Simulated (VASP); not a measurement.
# ZnF2 (CdI2 type) (P-3m1) in VASP: single point with PBE

Aim: the single point of ZnF2 (CdI2 type) with PBE.

Program: VASP 6.6.1. These are calculated values, not measurements. Logs are shortened: lines on timing, memory, paths and dates and some standing lists are left out, and cuts for length are marked.

## 1. The cell of the first run

Symmetry: P-3m1, No. 164, trigonal system. Conventional cell: a = 3.177 Å, b = 3.177 Å, c = 5.102 Å, α = 90.00°, β = 90.00°, γ = 120.00°. Within 2.8 Å of Zn (site symmetry -3m) lie 6 F at 2.08 Å. F (site symmetry 3m) has 3 Zn at 2.08 Å and 3 F at 2.68 Å within 2.8 Å.

## 2. Single point, PBE

INCAR

```
PREC     = Accurate       # precision mode
ENCUT    = 520            # plane-wave cutoff, eV
EDIFF    = 1E-7           # SCF threshold, eV
ISMEAR   = -1             # smearing method
SIGMA    = 0.05           # smearing width, eV
LREAL    = F              # projectors in reciprocal space
LASPH    = T              # aspherical terms in the spheres
NELM     = 100            # most SCF steps
ALGO     = Normal         # electronic algorithm
ISIF     = 2              # what is computed and relaxed
LWAVE    = F              # write WAVECAR
LCHARG   = F              # write CHGCAR
GGA      = PE             # functional
NBANDS   = 20             # bands
```

KPOINTS

```
Automatic mesh
0
Gamma
  14 14 8
```

POSCAR

```
ZnF2
1.0
    3.1774460360      0.0000000000      0.0000000000
   -1.5887230180      2.7517489863      0.0000000000
    0.0000000000      0.0000000000      5.1019441791
Zn F
1 2
Direct
    0.0000000000      0.0000000000      0.0000000000
    0.3333333333      0.6666666667      0.1916493939
    0.6666666667      0.3333333333      0.8083506061
```

Potentials or basis: VASP PAW PBE potentials, release 64 (Zn, F).

Started as:

```console
$ cat potpaw_PBE.64/Zn/POTCAR potpaw_PBE.64/F/POTCAR > POTCAR
$ mpirun -np 1 vasp_std > vasp.out
```

OUTCAR:

```text
PREC = Accurate
   ENCUT = 520
   EDIFF = 1E-7
   ISMEAR = -1
   LREAL = F
   LASPH = T
   NELM = 100
   ISIF = 2
   GGA = PE

 ion  position               nearest neighbor table
   1  0.000  0.000  0.000-   2 2.08   3 2.08   2 2.08   3 2.08   3 2.08   2 2.08
   2  0.333  0.667  0.192-   1 2.08   1 2.08   1 2.08
   3  0.667  0.333  0.808-   1 2.08   1 2.08   1 2.08

  LATTYP: Found a hexagonal cell.
 ALAT       =     3.1774460360
 C/A-ratio  =     1.6056745327

  Lattice vectors:

 A1 = (   3.1774460360,   0.0000000000,   0.0000000000)
 A2 = (  -1.5887230180,   2.7517489863,   0.0000000000)
 A3 = (   0.0000000000,   0.0000000000,   5.1019441791)

Analysis of symmetry for initial positions (statically):
=====================================================================
 Subroutine PRICEL returns:
 Original cell was already a primitive cell.

 Routine SETGRP: Setting up the symmetry group for a
 hexagonal supercell.

 Subroutine GETGRP returns: Found 12 space group operations
 (whereof 12 operations were pure point group operations)
 out of a pool of 24 trial point group operations.

The static configuration has the point symmetry D_3d.

Analysis of symmetry for dynamics (positions and initial velocities):
=====================================================================
 Subroutine PRICEL returns:
 Original cell was already a primitive cell.

 Routine SETGRP: Setting up the symmetry group for a
 hexagonal supercell.

 Subroutine GETGRP returns: Found 12 space group operations
 (whereof 12 operations were pure point group operations)
 out of a pool of 24 trial point group operations.

The dynamic configuration has the point symmetry D_3d.

 Subroutine INISYM returns: Found 12 space group operations
 (whereof 12 operations are pure point group operations),
 and found     1 'primitive' translations

----------------------------------------------------------------------------------------

                                     Primitive cell

  volume of cell :      44.6090

  direct lattice vectors                    reciprocal lattice vectors
     3.177446036  0.000000000  0.000000000     0.314718169  0.181702620  0.000000000
    -1.588723018  2.751748986  0.000000000     0.000000000  0.363405240  0.000000000
     0.000000000  0.000000000  5.101944179     0.000000000  0.000000000  0.196003712

  length of vectors
     3.177446036  3.177446036  5.101944179     0.363405240  0.363405240  0.196003712

  position of ions in fractional coordinates (direct lattice)
     0.000000000  0.000000000  0.000000000
     0.333333333  0.666666667  0.191649394
     0.666666667  0.333333333  0.808350606

  ion indices of the primitive-cell ions
   primitive index   ion index
                 1           1
                 2           2
                 3           3

----------------------------------------------------------------------------------------

 KPOINTS: Automatic mesh

Automatic generation of k-mesh.
 Grid dimensions read from file:
 generate k-points for:   14   14    8

 Generating k-lattice:

  Cartesian coordinates                     Fractional coordinates (reciprocal lattice)
     0.022479869  0.012978759  0.000000000     0.071428571  0.000000000  0.000000000
     0.000000000  0.025957517  0.000000000     0.000000000  0.071428571  0.000000000
     0.000000000  0.000000000  0.024500464     0.000000000  0.000000000  0.125000000

  Length of vectors
     0.025957517  0.025957517  0.024500464

  Shift w.r.t. Gamma in fractional coordinates (k-lattice)
     0.000000000  0.000000000  0.000000000

 Subroutine IBZKPT returns following result:
 ===========================================

 Found    168 irreducible k-points:

 Following reciprocal coordinates:
            Coordinates               Weight
  0.000000  0.000000  0.000000      1.000000
  0.071429  0.000000  0.000000      6.000000
  0.142857  0.000000  0.000000      6.000000
  0.214286  0.000000  0.000000      6.000000
  0.285714  0.000000  0.000000      6.000000
  0.357143  0.000000  0.000000      6.000000
[... 16 lines left out ...]
  0.285714  0.285714  0.000000      6.000000
  0.357143  0.285714  0.000000      6.000000
 [... further k-points ...]
   k-points           NKPTS =    168   k-points in BZ     NKDIM =    168   number of bands    NBANDS=     20
   number of dos      NEDOS =    301   number of ions     NIONS =      3
   total plane-waves  NPLWV =  23040
   dimension x,y,z NGX =    24 NGY =   24 NGZ =   40
   dimension x,y,z NGXF=    48 NGYF=   48 NGZF=   80
   ions per type =               1   2
   NGX,Y,Z   is equivalent  to a cutoff of  12.56, 12.56, 13.03 a.u.
   NGXF,Y,Z  is equivalent  to a cutoff of  25.11, 25.11, 26.07 a.u.
 SYSTEM =  unknown system
   PREC   = accura    normal or accurate (medium, high low for compatibility)
   ISTART =      0    job   : 0-new  1-cont  2-samecut
   ICHARG =      2    charge: 1-file 2-atom 10-const
   ISPIN  =      1    spin polarized calculation?
   LNONCOLLINEAR =      F non collinear calculations
   LSORBIT =      F    spin-orbit coupling
   LASPH  =      T    aspherical Exc in radial PAW
   ENCUT  =  520.0 eV  38.22 Ry    6.18 a.u.   5.91  5.91  9.49*2*pi/ulx,y,z
   NELM   =    100;   NELMIN=  2; NELMDL= -5     # of ELM steps
   EDIFF  = 0.1E-06   stopping-criterion for ELM
   LREAL  =      F    real-space projection
   EDIFFG = 0.1E-05   stopping-criterion for IOM
   NSW    =      0    number of steps for IOM
   IBRION =     -1    ionic relax: 0-MD 1-quasi-New 2-CG
   NFREE  =      0    steps in history (QN), initial steepest desc. (CG)
   ISIF   =      2    stress and relaxation
   ISYM   =      2    0-nonsym 1-usesym 2-fastsym
   POTIM  = 0.5000    time-step for ionic-motion
   TEBEG  =    0.0;   TEEND  =   0.0 temperature during run
   PSTRESS=    0.0 pullay stress
   NELECT =      26.0000    total number of electrons
   NUPDOWN=      -1.0000    fix difference up-down
   EMIN   =  10.00;   EMAX   =-10.00  energy-range for DOS
   EFERMI =   0.00;   METHOD = LEGACY
   ISMEAR =    -1;   SIGMA  =   0.05  broadening in eV -4-tet -1-fermi 0-gaus
   EFERMI_NEDOS =   21; number of points for ismear=-14 and -15
   IALGO  =     38    algorithm
   IMIX   =      4    mixing-type and parameters
     AMIX     =   0.40;   BMIX     =  1.00
     AMIX_MAG =   1.60;   BMIX_MAG =  1.00
  volume/ion in A,a.u.               =      14.87       100.35
  Fermi-wavevector in a.u.,A,eV,Ry     =   1.367493  2.584187 25.443392  1.870037
  Thomas-Fermi vector in A             =   2.493540
   LORBIT       =      0    0 simple, 1 ext, 2 COOP (PROOUT), +10 PAW based schemes
   GGA     = PE    functional components
[... 5 lines left out ...]
 non-spin polarized calculation
  energy-cutoff  :      520.00
  volume of cell :       44.61
 maximum number of plane-waves:      1222
   NGX = 11   NGY = 11   NGZ = 19

 number of electron      25.9999991 magnetization

 Free energy of the ion-electron system (eV)
  ---------------------------------------------------
  ext. energy  EPLUGINS =         0.00000000
  ---------------------------------------------------
  free energy    TOTEN  =       -11.41622821 eV

  energy without entropy =      -11.41622821  energy(sigma->0) =      -11.41622821

 E-fermi :  -2.0867     XC(G=0):  -8.7291

 val. band max:       -3.2700354709   @ k =   0.0000   0.0000   0.5000
 cond. band min:       0.8382868359   @ k =   0.0000   0.0000   0.0000
 fundamental gap:      4.1083223068
 Fermi energy:        -2.0867256001

 k-point     1 :       0.0000    0.0000    0.0000
  band No.  band energies     occupation
      1     -24.3503      2.00000
      2     -23.5777      2.00000
      3      -7.5322      2.00000
      4      -7.5322      2.00000
      5      -7.4890      2.00000
      6      -6.0454      2.00000
[... 12 lines left out ...]
     19      18.3252      0.00000
     20      18.5471      0.00000

 k-point     2 :       0.0714    0.0000    0.0000
  band No.  band energies     occupation
      1     -24.3308      2.00000
      2     -23.5796      2.00000
      3      -7.5255      2.00000
      4      -7.5103      2.00000
      5      -7.4564      2.00000
      6      -6.0871      2.00000
[... 12 lines left out ...]
     19      17.2057      0.00000
     20      18.6007      0.00000

 k-point     3 :       0.1429    0.0000    0.0000
  band No.  band energies     occupation
      1     -24.2749      2.00000
      2     -23.5853      2.00000
      3      -7.5026      2.00000
      4      -7.4483      2.00000
      5      -7.3681      2.00000
      6      -6.2343      2.00000
[... 12 lines left out ...]
     19      15.7593      0.00000
     20      18.1969      0.00000

 k-point     4 :       0.2143    0.0000    0.0000
  band No.  band energies     occupation
      1     -24.1902      2.00000
      2     -23.5964      2.00000
      3      -7.4665      2.00000
      4      -7.3578      2.00000
      5      -7.2616      2.00000
      6      -6.4729      2.00000
[... 12 lines left out ...]
     19      14.4871      0.00000
     20      16.6800      0.00000

 k-point     5 :       0.2857    0.0000    0.0000
  band No.  band energies     occupation
      1     -24.0891      2.00000
      2     -23.6152      2.00000
      3      -7.4961      2.00000
      4      -7.2613      2.00000
      5      -7.1814      2.00000
      6      -6.5952      2.00000
[... 12 lines left out ...]
     19      13.4198      0.00000
     20      15.1609      0.00000
[... 353 lines left out ...]
      6      -6.6215      2.00000
[... 12 lines left out ...]
     19      13.3128      0.00000
     20      13.6935      0.00000

 k-point    22 :       0.3571    0.2143    0.0000
  band No.  band energies     occupation
      1     -23.8185      2.00000
      2     -23.7078      2.00000
      3      -7.5916      2.00000
      4      -7.2582      2.00000
      5      -6.7612      2.00000
      6      -6.5348      2.00000
[... 12 lines left out ...]
     19      12.6684      0.00000
     20      13.3630      0.00000

 k-point    23 :       0.2857    0.2857    0.0000
  band No.  band energies     occupation
      1     -23.8154      2.00000
      2     -23.7065      2.00000
      3      -7.4566      2.00000
      4      -7.2171      2.00000
      5      -7.0246      2.00000
      6      -6.5411      2.00000
[... 12 lines left out ...]
     19      13.0320      0.00000
     20      13.0961      0.00000

 k-point    24 :       0.3571    0.2857    0.0000
  band No.  band energies     occupation
      1     -23.7761      2.00000
      2     -23.7333      2.00000
      3      -7.3783      2.00000
      4      -7.2804      2.00000
      5      -7.0476      2.00000
      6      -6.4648      2.00000
[... 12 lines left out ...]
     19      12.6882      0.00000
     20      12.9954      0.00000

 [... further k-points ...]

------------------------ aborting loop because EDIFF is reached ----------------------------------------

  FORCE on cell =-STRESS in cart. coord.  units (eV):
  Direction    XX          YY          ZZ          XY          YZ          ZX
  --------------------------------------------------------------------------------------
  -------------------------------------------------------------------------------------
  Total        0.1579601      0.1579601      0.0189902      0.0000000      0.0000000      0.0000000
  in kB        5.6732923      5.6732923      0.6820523      0.0000000      0.0000000      0.0000000
  external PRESSURE =       4.0095456 kB  Pullay stress =       0.0000000 kB

 VOLUME and BASIS-vectors are now :
 -----------------------------------------------------------------------------
  energy-cutoff  :      520.00
  volume of cell :       44.61
      direct lattice vectors                 reciprocal lattice vectors
     3.177446036  0.000000000  0.000000000     0.314718169  0.181702620  0.000000000
    -1.588723018  2.751748986  0.000000000     0.000000000  0.363405240  0.000000000
     0.000000000  0.000000000  5.101944179     0.000000000  0.000000000  0.196003712

 POSITION                                       TOTAL-FORCE (eV/Angst)
 -----------------------------------------------------------------------------------
      0.00000      0.00000      0.00000        -0.000000      0.000000      0.000000
     -0.00000      1.83450      0.97778        -0.000000     -0.000000      0.049937
      1.58872      0.91725      4.12416         0.000000      0.000000     -0.049937
 -----------------------------------------------------------------------------------
    total drift:                                0.000000     -0.000000     -0.000000

  FREE ENERGIE OF THE ION-ELECTRON SYSTEM (eV)
  ---------------------------------------------------
  free  energy   TOTEN  =       -11.4162282110 eV

  energy  without entropy=      -11.4162282110  energy(sigma->0) =      -11.41622821
```

Run time: 60 s. Hardware: 1 thread of Intel Xeon Platinum 8488C (Sapphire Rapids), shared host; peak memory 0.25 GiB.

What came out:

| Property | Result |
| --- | --- |
| Free energy | -11.4162 eV |
| Pressure | 0.4 GPa |
| Largest force | 0.050 eV/Å |
| Band gap on the k mesh | 4.11 eV, indirect (least direct gap 4.12 eV) |

Forces on the atoms (eV/Å):
```
Zn   0.000  0.000  0.000
F    0.000  0.000  0.050
F    0.000  0.000 -0.050
```

Stress tensor (GPa, compression positive):
```
0.57 0.00 0.00
0.00 0.57 0.00
0.00 0.00 0.07
```

A k mesh can miss the band edges. As with any semilocal functional, this PBE gap is likely too small.
